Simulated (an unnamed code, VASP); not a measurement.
Zr2S3: VASP beside the unnamed code

```
Zr S
1.0
     4.85032    0.39200    0.61249
     1.93608    6.39883    0.92003
     0.79062    0.21076    3.36789
Zr S
2 3
Direct
  0.21765 0.50911 0.93572
  0.96137 0.11751 0.75960
  0.38490 0.09881 0.05739
  0.69059 0.42925 0.23932
  0.97694 0.80245 0.40950
```

Alike in both runs: functional PBE; k mesh 4 × 4 × 4; occupations gaussian, width 0.1 eV; no spin polarisation.

The unnamed code relaxed the structure, and its values are those at the end. VASP's run is a single point on that final structure, the one shown.

```csv
,VASP,unnamed code
version,VASP 6.6.1,unnamed code
potentials or method,"VASP PAW PBE potentials, release 64 (Zr_sv, S), cutoff 520 eV","scalar-relativistic, plane waves, PAW"
valence electrons in the cell,42,42
```

|  | VASP | unnamed code | unnamed code less VASP |
| --- | --- | --- | --- |
| gap on the k mesh at the Fermi level (eV) | none | none | - |
| pressure (GPa) | 0.0 | 0.1 | +0.02 |
| rms of the force components (eV/Å) | 0.007 | 0.008 | +0.0011 |

A gap of «none» marks a metal or a gap that the smearing closes.

The k mesh is coarse, so the values compare programs but aren't converged.

Run times:

|  | VASP | unnamed code |
| --- | --- | --- |
| wall time | not given | 8.2 min |
| run on | 1 core | 1 thread |
| processor | Intel Xeon Platinum 8259CL (Skylake/Cascade Lake) | not recorded |
| launch command | `mpirun -np 1 vasp_std > vasp.out` | `dft run input.yaml --threads 1 --pin off --max-ram 2560MiB --backend cpu --events-out ev --progress --plain --runs-dir out` |

Each time is that of a single run on a host shared with other jobs, which can slow it. The unnamed code's time covers its whole relaxation, of 23 steps. The unnamed code was a development build.
